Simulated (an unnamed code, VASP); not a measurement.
# One calculation of MgSe, two programs

The input INCAR:

```
SYSTEM = MgSe
  PREC = Accurate
  ENCUT = 600
  EDIFF = 1E-6
  ISMEAR = -1
  SIGMA = 0.02
  LREAL = .False.
  LASPH = .True.
  NELM = 120
  ALGO = Normal
  ISIF = 2
  LWAVE = .False.
  LCHARG = .False.
  GGA = PE
  NBANDS = 11
  GGA_COMPAT = .False.
```

KPOINTS

```
regular mesh
0
Gamma
  8 8 8
  0 0 0
```

POSCAR

```
MgSe
1.0
    0.1044980920      2.9888333336      2.9888333336
    2.9888333336      0.1044980920      2.9888333336
    2.9888333336      2.9888333336      0.1044980920
Mg Se
1 1
Direct
    0.0033613658      0.0033613658      0.0033613658
    0.2466386342      0.2466386342      0.2466386342
```

Input for the unnamed code:

```yaml
crystal:
  lattice:
    - [0.104498092, 2.9888333336, 2.9888333336]
    - [2.9888333336, 0.104498092, 2.9888333336]
    - [2.9888333336, 2.9888333336, 0.104498092]
  atoms:
    - { symbol: Mg, position: [0.0033613658, 0.0033613658, 0.0033613658] }
    - { symbol: Se, position: [0.2466386342, 0.2466386342, 0.2466386342] }
kpoints:
  mp_grid: { grid: [8, 8, 8] }
  band_path:
    path:
      - [0.0, 0.0, 0.0]
      - [-0.5, -0.5, 0.0]
      - [-0.375, -0.375, 0.25]
      - [-0.375, 0.0, 0.375]
      - [0.0, 0.0, 0.5]
      - [-0.5, -0.25, 0.25]
    npoints: 1
hamiltonian:
  xc: pbe
scf:
  occupations: { method: fermi_dirac, width: 0.02 }
  n_extra_bands: 4
output:
  forces: true
  stress: true
  eigenvalues: true
```

Change from the starting cell: epitaxial_111 strain -3.0%.

Alike in both runs: task single point; functional PBE; k mesh 8 × 8 × 8; occupations fermi-dirac, width 0.02 eV; no spin polarisation.

```csv
,VASP,unnamed code
version,VASP 6.6.1,unnamed code
potentials or method,"VASP PAW PBE potentials, release 64 (Mg, Se)","plane waves, PAW"
plane-wave cutoff (eV),600,420
valence electrons in the cell,8,26
```

```csv
,VASP,unnamed code,unnamed code less VASP
gap on the k mesh at the Fermi level (eV),2.63,2.64,+0.007
pressure (GPa),3.1,3.1,+0.04
"traceless stress, the component that is largest in VASP (GPa)",-0.89,-0.88,+0.007
rms of the force components (eV/Å),0.005,0.006,+0.0003
```

Atom by atom the forces differ by 0.000 eV/Å (rms over components). VASP's potentials hold 8 valence electrons a cell and the unnamed code's 26, so a difference there can come from the potentials and not from the codes.

Cost of the runs:

|  | unnamed code | VASP |
| --- | --- | --- |
| wall time | 1.9 s | not given |
| run on | 2 threads | 1 core |
| processor | AMD EPYC 7R13 (Zen 3) | Intel Xeon 6975P-C (Granite Rapids) |
| launch command | `dft run input.yaml --threads 2 --pin off --max-ram 20275MiB --backend cpu --events-out ev --progress --plain --runs-dir out` | `mpirun -np 1 vasp_std > vasp.out` |

Each time is that of a single run on a shared host, so it is rough. A time includes anything else that the run computed. The unnamed code was a development build. These times show the scale of the cost.
